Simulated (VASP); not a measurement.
# InSbH2 in VASP: further runs

InSbH2 is run at these levels: PBE+D3(BJ); tasks: single point.

Program: VASP 6.6.1. These are calculated values, not measurements. Logs are shortened: lines on timing, memory, paths and dates and some standing lists are left out, and cuts for length are marked.

### 1 The cell of the first run

The cell holds a slab with vacuum, 4 atoms: a = 4.645 Å, b = 4.645 Å, c = 18.775 Å, α = 90.00°, β = 90.00°, γ = 120.00°.

### 2 Single point, PBE+D3(BJ)

INCAR

```
SYSTEM = InSbH2
PREC     = Accurate       ! precision mode
ENCUT    = 400            ! plane-wave cutoff, eV
EDIFF    = 1E-6           ! SCF threshold, eV
ISMEAR   = 0              ! smearing method
SIGMA    = 0.05           ! smearing width, eV
LREAL    = .FALSE.        ! projectors in reciprocal space
LASPH    = .TRUE.         ! aspherical terms in the spheres
NELM     = 120            ! most SCF steps
ALGO     = Normal         ! electronic algorithm
ISIF     = 2              ! what is computed and relaxed
LWAVE    = .FALSE.        ! write WAVECAR
LCHARG   = .FALSE.        ! write CHGCAR
LDIPOL   = .TRUE.       
IDIPOL   = 3            
DIPOL    = 0.5 0.5 0.282
GGA      = PE             ! functional
IVDW     = 12             ! dispersion correction
NBANDS   = 18             ! bands
GGA_COMPAT= .FALSE.      
NELMDL   = -8
```

KPOINTS

```
Automatic mesh
0
G
  6 6 1
  0 0 0
```

POSCAR

```
InSbH2
1.0
    4.6453219063      0.0000000000      0.0000000000
   -2.3226609532      4.0229667796      0.0000000000
    0.0000000000      0.0000000000     18.7745581424
In Sb H
1 1 2
Direct
    0.3333333333      0.6666666667      0.2543100139
    0.6666666667      0.3333333333      0.2130542817
    0.0932147891      0.5466075972      0.3294116482
   -0.0932147891      0.4533924028      0.3294116482
```

Potentials or basis: VASP PAW PBE potentials, release 64 (In_d, Sb, H).

On the command line:

```bash
cat potpaw_PBE.64/In_d/POTCAR potpaw_PBE.64/Sb/POTCAR potpaw_PBE.64/H/POTCAR > POTCAR
mpirun -np 1 vasp_std > vasp.out
```

OUTCAR:

```text
SYSTEM = InSbH2
   PREC = Accurate
   ENCUT = 400
   EDIFF = 1E-6
   ISMEAR = 0
   LREAL = .FALSE.
   LASPH = .TRUE.
   NELM = 120
   ISIF = 2
   GGA = PE
   IVDW = 12
   NELMDL = -8
 IVDW          = 12

 ion  position               nearest neighbor table
   1  0.333  0.667  0.254-   3 1.71   4 2.22   2 2.79   2 2.79   2 2.79
   2  0.667  0.333  0.213-   1 2.79   1 2.79   1 2.79
   3  0.093  0.547  0.329-   4 0.75   1 1.71
   4  0.907  0.453  0.329-   3 0.75   1 2.22

  LATTYP: Found a hexagonal cell.
 ALAT       =     4.6453219063
 C/A-ratio  =     4.0416054089

  Lattice vectors:

 A1 = (   4.6453219063,   0.0000000000,   0.0000000000)
 A2 = (  -2.3226609532,   4.0229667796,   0.0000000000)
 A3 = (   0.0000000000,   0.0000000000,  18.7745581424)

Analysis of symmetry for initial positions (statically):
=====================================================================
 Subroutine PRICEL returns:
 Original cell was already a primitive cell.

 Routine SETGRP: Setting up the symmetry group for a
 hexagonal supercell.

 Subroutine GETGRP returns: Found  2 space group operations
 (whereof  2 operations were pure point group operations)
 out of a pool of 24 trial point group operations.

The static configuration has the point symmetry C_1h.

Analysis of symmetry for dynamics (positions and initial velocities):
=====================================================================
 Subroutine PRICEL returns:
 Original cell was already a primitive cell.

 Routine SETGRP: Setting up the symmetry group for a
 hexagonal supercell.

 Subroutine GETGRP returns: Found  2 space group operations
 (whereof  2 operations were pure point group operations)
 out of a pool of 24 trial point group operations.

The dynamic configuration has the point symmetry C_1h.

 Subroutine INISYM returns: Found  2 space group operations
 (whereof  2 operations are pure point group operations),
 and found     1 'primitive' translations

----------------------------------------------------------------------------------------

                                     Primitive cell

  volume of cell :     350.8585

  direct lattice vectors                    reciprocal lattice vectors
     4.645321906  0.000000000  0.000000000     0.215270334  0.124286385  0.000000000
    -2.322660953  4.022966780  0.000000000     0.000000000  0.248572771  0.000000000
     0.000000000  0.000000000 18.774558142     0.000000000  0.000000000  0.053263570

  length of vectors
     4.645321906  4.645321906 18.774558142     0.248572771  0.248572771  0.053263570

  position of ions in fractional coordinates (direct lattice)
     0.333333333  0.666666667  0.254310014
     0.666666667  0.333333333  0.213054282
     0.093214789  0.546607597  0.329411648
     0.906785211  0.453392403  0.329411648

  ion indices of the primitive-cell ions
   primitive index   ion index
                 1           1
                 2           2
                 3           3
                 4           4

----------------------------------------------------------------------------------------

 KPOINTS: Automatic mesh

Automatic generation of k-mesh.
 Grid dimensions read from file:
 generate k-points for:    6    6    1

 Generating k-lattice:

  Cartesian coordinates                     Fractional coordinates (reciprocal lattice)
     0.035878389  0.020714398  0.000000000     0.166666667  0.000000000  0.000000000
     0.000000000  0.041428795  0.000000000     0.000000000  0.166666667  0.000000000
     0.000000000  0.000000000  0.053263570     0.000000000  0.000000000  1.000000000

  Length of vectors
     0.041428795  0.041428795  0.053263570

  Shift w.r.t. Gamma in fractional coordinates (k-lattice)
     0.000000000  0.000000000  0.000000000

 Subroutine IBZKPT returns following result:
 ===========================================

 Found     13 irreducible k-points:

 Following reciprocal coordinates:
            Coordinates               Weight
  0.000000  0.000000  0.000000      1.000000
  0.166667  0.000000  0.000000      2.000000
  0.000000  0.166667  0.000000      4.000000
  0.333333 -0.000000  0.000000      2.000000
  0.000000  0.333333  0.000000      4.000000
  0.500000  0.000000  0.000000      1.000000
  0.000000  0.500000  0.000000      2.000000
  0.166667  0.166667  0.000000      4.000000
 -0.166667  0.333333  0.000000      2.000000
  0.333333  0.166667  0.000000      4.000000
 -0.166667  0.500000  0.000000      4.000000
  0.500000  0.333333  0.000000      4.000000
  0.333333  0.333333  0.000000      2.000000
   k-points           NKPTS =     13   k-points in BZ     NKDIM =     13   number of bands    NBANDS=     18
   number of dos      NEDOS =    301   number of ions     NIONS =      4
   total plane-waves  NPLWV = 113400
   dimension x,y,z NGX =    30 NGY =   30 NGZ =  126
   dimension x,y,z NGXF=    60 NGYF=   60 NGZF=  252
   ions per type =               1   1   2
   NGX,Y,Z   is equivalent  to a cutoff of  10.74, 10.74, 11.16 a.u.
   NGXF,Y,Z  is equivalent  to a cutoff of  21.47, 21.47, 22.31 a.u.
 SYSTEM =  InSbH2
   PREC   = accura    normal or accurate (medium, high low for compatibility)
   ISTART =      0    job   : 0-new  1-cont  2-samecut
   ICHARG =      2    charge: 1-file 2-atom 10-const
   ISPIN  =      1    spin polarized calculation?
   LNONCOLLINEAR =      F non collinear calculations
   LSORBIT =      F    spin-orbit coupling
   LASPH  =      T    aspherical Exc in radial PAW
   ENCUT  =  400.0 eV  29.40 Ry    5.42 a.u.   7.58  7.58 30.62*2*pi/ulx,y,z
   NELM   =    120;   NELMIN=  2; NELMDL= -8     # of ELM steps
   EDIFF  = 0.1E-05   stopping-criterion for ELM
   LREAL  =      F    real-space projection
   EDIFFG = 0.1E-04   stopping-criterion for IOM
   NSW    =      0    number of steps for IOM
   IBRION =     -1    ionic relax: 0-MD 1-quasi-New 2-CG
   NFREE  =      0    steps in history (QN), initial steepest desc. (CG)
   ISIF   =      2    stress and relaxation
   ISYM   =      2    0-nonsym 1-usesym 2-fastsym
   POTIM  = 0.5000    time-step for ionic-motion
   TEBEG  =    0.0;   TEEND  =   0.0 temperature during run
   PSTRESS=    0.0 pullay stress
   NELECT =      20.0000    total number of electrons
   NUPDOWN=      -1.0000    fix difference up-down
   EMIN   =  10.00;   EMAX   =-10.00  energy-range for DOS
   EFERMI =   0.00;   METHOD = LEGACY
   ISMEAR =     0;   SIGMA  =   0.05  broadening in eV -4-tet -1-fermi 0-gaus
   EFERMI_NEDOS =   21; number of points for ismear=-14 and -15
   IALGO  =     38    algorithm
   IMIX   =      4    mixing-type and parameters
     AMIX     =   0.40;   BMIX     =  1.00
     AMIX_MAG =   1.60;   BMIX_MAG =  1.00
  volume/ion in A,a.u.               =      87.71       591.93
  Fermi-wavevector in a.u.,A,eV,Ry     =   0.630049  1.190620  5.400988  0.396961
  Thomas-Fermi vector in A             =   1.692548
   LORBIT       =      0    0 simple, 1 ext, 2 COOP (PROOUT), +10 PAW based schemes
   GGA     = PE    functional components
   LHFCALC =     F    Hartree Fock is set to
   AEXX    =    0.0000 exact exchange contribution
   IVDW    =    12    specifies the selected vdW correction
   LEPSILON=     F    determine dielectric tensor
   LRPA    =     F    only Hartree local field effects (RPA)
 non-spin polarized calculation
 Gauss-broadening in eV      SIGMA  =   0.05
  energy-cutoff  :      400.00
  volume of cell :      350.86
 maximum number of plane-waves:      6407
   NGX = 15   NGY = 15   NGZ = 61

 dipolmoment           0.000000      0.000000      0.000014 electrons x Angstroem

 number of electron      20.0000005 magnetization

 dipolmoment           0.000000      0.000000     -0.148709 electrons x Angstroem

 Free energy of the ion-electron system (eV)
  ---------------------------------------------------
  ext. energy  EPLUGINS =         0.00000000
  ---------------------------------------------------
  free energy    TOTEN  =       -11.13994277 eV

  energy without entropy =      -11.13974913  energy(sigma->0) =      -11.13984595

 E-fermi :  -2.3717     XC(G=0):  -2.5501

 val. band max:       -2.4545205419   @ k =  -0.1667   0.3333   0.0000
 cond. band min:      -2.2985771898   @ k =   0.0000   0.0000   0.0000
 fundamental gap:      0.1559433521
 Fermi energy:        -2.3717366266

 k-point     1 :       0.0000    0.0000    0.0000
  band No.  band energies     occupation
      1     -17.4720      2.00000
      2     -17.1645      2.00000
      3     -17.1608      2.00000
      4     -17.0490      2.00000
      5     -16.9825      2.00000
      6     -13.0393      2.00000
[... 10 lines left out ...]
     17       2.2195      0.00000
     18       3.3534      0.00000

 k-point     2 :       0.1667    0.0000    0.0000
  band No.  band energies     occupation
      1     -17.4768      2.00000
      2     -17.1603      2.00000
      3     -17.1531      2.00000
      4     -17.0578      2.00000
      5     -16.9798      2.00000
      6     -12.8514      2.00000
[... 10 lines left out ...]
     17       2.7319      0.00000
     18       3.6304      0.00000

 k-point     3 :       0.0000    0.1667    0.0000
  band No.  band energies     occupation
      1     -17.4731      2.00000
      2     -17.1781      2.00000
      3     -17.1487      2.00000
      4     -17.0442      2.00000
      5     -16.9833      2.00000
      6     -12.8855      2.00000
[... 10 lines left out ...]
     17       2.6099      0.00000
     18       3.5627      0.00000

 k-point     4 :       0.3333   -0.0000    0.0000
  band No.  band energies     occupation
      1     -17.4862      2.00000
      2     -17.1525      2.00000
      3     -17.1354      2.00000
      4     -17.0777      2.00000
      5     -16.9738      2.00000
      6     -12.3529      2.00000
[... 10 lines left out ...]
     17       3.3184      0.00000
     18       3.9638      0.00000

 k-point     5 :       0.0000    0.3333    0.0000
  band No.  band energies     occupation
      1     -17.4752      2.00000
      2     -17.1947      2.00000
      3     -17.1349      2.00000
      4     -17.0353      2.00000
      5     -16.9842      2.00000
      6     -12.5219      2.00000
[... 10 lines left out ...]
     17       3.3957      0.00000
     18       3.9597      0.00000

 k-point     6 :       0.5000    0.0000    0.0000
  band No.  band energies     occupation
      1     -17.4908      2.00000
      2     -17.1489      2.00000
      3     -17.1229      2.00000
      4     -17.0915      2.00000
      5     -16.9705      2.00000
      6     -11.9519      2.00000
[... 76 lines left out ...]
 k-point    10 :       0.3333    0.1667    0.0000
  band No.  band energies     occupation
      1     -17.4872      2.00000
      2     -17.1666      2.00000
      3     -17.1232      2.00000
      4     -17.0732      2.00000
      5     -16.9739      2.00000
      6     -12.0760      2.00000
[... 10 lines left out ...]
     17       3.7664      0.00000
     18       4.2134      0.00000

 k-point    11 :      -0.1667    0.5000    0.0000
  band No.  band energies     occupation
      1     -17.4763      2.00000
      2     -17.1988      2.00000
      3     -17.1314      2.00000
      4     -17.0321      2.00000
      5     -16.9842      2.00000
      6     -12.3072      2.00000
[... 10 lines left out ...]
     17       3.8231      0.00000
     18       4.0915      0.00000

 k-point    12 :       0.5000    0.3333    0.0000
  band No.  band energies     occupation
      1     -17.4800      2.00000
      2     -17.1915      2.00000
      3     -17.1268      2.00000
      4     -17.0444      2.00000
      5     -16.9806      2.00000
      6     -12.2399      2.00000
[... 10 lines left out ...]
     17       3.7357      0.00000
     18       4.3803      0.00000

 k-point    13 :       0.3333    0.3333    0.0000
  band No.  band energies     occupation
      1     -17.4823      2.00000
      2     -17.1870      2.00000
      3     -17.1248      2.00000
      4     -17.0497      2.00000
      5     -16.9791      2.00000
      6     -12.0729      2.00000
[... 10 lines left out ...]
     17       3.9266      0.00000
     18       4.3295      0.00000

------------------------ aborting loop because EDIFF is reached ----------------------------------------

 vacuum level on the upper side and lower side of the slab       (xc-potential included)        -0.841         0.537

 Edisp (eV)   -0.38125

 E8    (eV) :    -0.1777

  FORCE on cell =-STRESS in cart. coord.  units (eV):
  Direction    XX          YY          ZZ          XY          YZ          ZX
  --------------------------------------------------------------------------------------
  -------------------------------------------------------------------------------------
  Total       3.00073     1.06328     5.89381     1.67788    -0.06321    -0.10949
  in kB      13.70269     4.85540    26.91379     7.66197    -0.28866    -0.49996
  external pressure =       15.16 kB  Pullay stress =        0.00 kB

 VOLUME and BASIS-vectors are now :
 -----------------------------------------------------------------------------
  energy-cutoff  :      400.00
  volume of cell :      350.86
      direct lattice vectors                 reciprocal lattice vectors
     4.645321906  0.000000000  0.000000000     0.215270334  0.124286385  0.000000000
    -2.322660953  4.022966780  0.000000000     0.000000000  0.248572771  0.000000000
     0.000000000  0.000000000 18.774558142     0.000000000  0.000000000  0.053263570

 POSITION                                       TOTAL-FORCE (eV/Angst)
 -----------------------------------------------------------------------------------
     -0.00000      2.68198      4.77456         1.837814      1.061062     -2.303005
      2.32266      1.34099      4.00000        -1.136814     -0.656340     -1.274022
     -0.83657      2.19898      6.18456         0.455768      0.263138      3.151035
      3.15923      1.82398      6.18456        -1.156769     -0.667861      0.425993
 -----------------------------------------------------------------------------------
    total drift:                               -0.000092     -0.000080     -0.000529

  FREE ENERGIE OF THE ION-ELECTRON SYSTEM (eV)
  ---------------------------------------------------
  free  energy   TOTEN  =       -11.5211895790 eV

  energy  without entropy=      -11.5209959373  energy(sigma->0) =      -11.52109276

 vacuum level on the upper side and lower side of the slab         1.171         2.589
```

Run time: 4.1 min. Hardware: 1 thread of Intel Xeon 8259CL, shared host; peak memory 0.35 GiB.

Results:

```yaml
Free_energy: -11.5212 eV
Largest_force: 3.195 eV/Å
Band_gap_on_the_k_mesh: 0.16 eV (least direct gap 0.29 eV)
Dispersion_energy_per_atom: -0.095 eV
```

Forces in eV/Å, atoms in the order of the input:
```
In   1.838  1.061 -2.303
Sb  -1.137 -0.656 -1.274
H    0.456  0.263  3.151
H   -1.157 -0.668  0.426
```

Levels at points of the mesh, in eV from the valence-band top:
```
           k point  band 6  band 7  band 8  band 9  band 10  band 11  band 12  band 13  band 14  band 15
(0.00, 0.00, 0.00)  -10.58   -7.75   -1.53   -0.33    -0.13     0.16     2.77     3.43     3.66     3.80
(0.50, 0.00, 0.00)   -9.50   -8.28   -4.21   -1.58    -1.28     1.59     2.45     4.90     5.35     5.47
(0.00, 0.50, 0.00)   -9.84   -7.59   -4.86   -1.46    -0.15     0.72     2.04     4.75     5.16     5.24
```

Caveat: spin-orbit coupling is left out, which moves the levels of the heavy elements.

### 3 Single point, PBE+D3(BJ)

Edit INCAR of step 2 so:

```diff
@@ -12,8 +12,11 @@
 LWAVE    = .FALSE.        ! write WAVECAR
-LCHARG   = .FALSE.        ! write CHGCAR
+LCHARG   = .TRUE.         ! write CHGCAR
 LDIPOL   = .TRUE.       
 IDIPOL   = 3            
-DIPOL    = 0.5 0.5 0.282
+DIPOL    = 0.5 0.5 0.299
 GGA      = PE             ! functional
 IVDW     = 12             ! dispersion correction
+LELF     = .TRUE.         ! ELF
+LVHAR    = .TRUE.       
+LVACPOTAV= .TRUE.       
 NBANDS   = 18             ! bands
```

KPOINTS

```
regular mesh
0
G
  6 6 1
  0 0 0
```

Edit POSCAR of step 2 so:

```diff
@@ -10,3 +10,3 @@
     0.6666666667      0.3333333333      0.2130542817
-    0.0932147891      0.5466075972      0.3294116482
-   -0.0932147891      0.4533924028      0.3294116482
+    0.0932147891      0.5466075972      0.3635003333
+   -0.0932147891      0.4533924028      0.3635003333
```

Potentials or basis: VASP PAW PBE potentials, release 64 (In_d, Sb, H).

On the command line:

```bash
cat potpaw_PBE.64/In_d/POTCAR potpaw_PBE.64/Sb/POTCAR potpaw_PBE.64/H/POTCAR > POTCAR
mpirun -np 1 vasp_std > vasp.out
```

It took 4.2 min on 1 thread of Intel Xeon 8259CL, shared host; peak memory 0.35 GiB.

It converged, with:

```
Free energy                : -12.8425 eV
Largest force              : 0.779 eV/Å
Band gap on the k mesh     : 0.60 eV
Dispersion energy per atom : -0.091 eV
```

Forces on the atoms (eV/Å):
```
In   0.304  0.175 -0.562
Sb  -0.324 -0.187 -0.467
H    0.153  0.088  0.759
H   -0.133 -0.077  0.271
```

Levels at points of the mesh, in eV from the valence-band top:
```tsv
k point	band 7	band 8	band 9	band 10	band 11	band 12	band 13	band 14
(0.00, 0.00, 0.00)	-7.13	-1.79	-0.03	0.00	0.60	3.38	3.78	3.95
(0.50, 0.00, 0.00)	-7.35	-4.65	-1.22	-0.78	1.48	2.28	4.32	5.75
(0.00, 0.50, 0.00)	-7.08	-4.85	-1.19	-0.22	1.01	2.18	4.84	5.41
```

Caveat: spin-orbit coupling is left out, which moves the levels of the heavy elements.

[end of part 1 of 2]
